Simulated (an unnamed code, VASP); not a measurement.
**SiMo5: VASP beside the unnamed code**

```
Si Mo
1.0
     1.61000   -2.27500    0.00000
     1.61000    2.27500    0.00000
     0.00000    0.00000   13.66000
Si Mo
1 5
Direct
  0.00000 0.00000 0.00000
  0.00000 0.00000 0.66667
  0.50000 0.50000 0.83333
  0.50000 0.50000 0.50000
  0.50000 0.50000 0.16667
  0.00000 0.00000 0.33333
```

Alike in both runs: task relaxation of cell and atoms; functional PBE; k mesh 6 × 6 × 2; occupations gaussian, width 0.2 eV; no spin polarisation.

|  | VASP | unnamed code |
| --- | --- | --- |
| version | VASP 6.6.1 | unnamed code |
| potentials or method | VASP PAW PBE potentials, release 64 (Si, Mo_sv) | scalar-relativistic, plane waves, PAW |
| plane-wave cutoff (eV) | 600 | 420 |
| valence electrons in the cell | 74 | 74 |

```csv
,VASP,unnamed code,unnamed code less VASP
"gap on the k mesh at the Fermi level, each at its own relaxed structure (eV)",none,none,-
relaxed volume (Å³/atom),15.33,15.31,-0.024
relaxed length of the cell vector where the two differ most in proportion (Å),2.744,2.742,-0.0020
```

A gap of «none» marks a metal or a gap that the smearing closes.

The k mesh is coarse, so the values compare programs but aren't converged.

Cost of the runs:

- unnamed code: 34 s of wall time on 1 thread of an Intel Xeon at 2.7 GHz, started by `dft run input.yaml --threads 1 --pin off --max-ram 2560MiB --backend cpu --events-out ev --progress --plain --runs-dir out`.

Each run was timed once on a host shared with other jobs, which can slow it. The unnamed code's time covers its whole relaxation, of 6 steps. The unnamed code was a development build. These times show the scale of the cost.
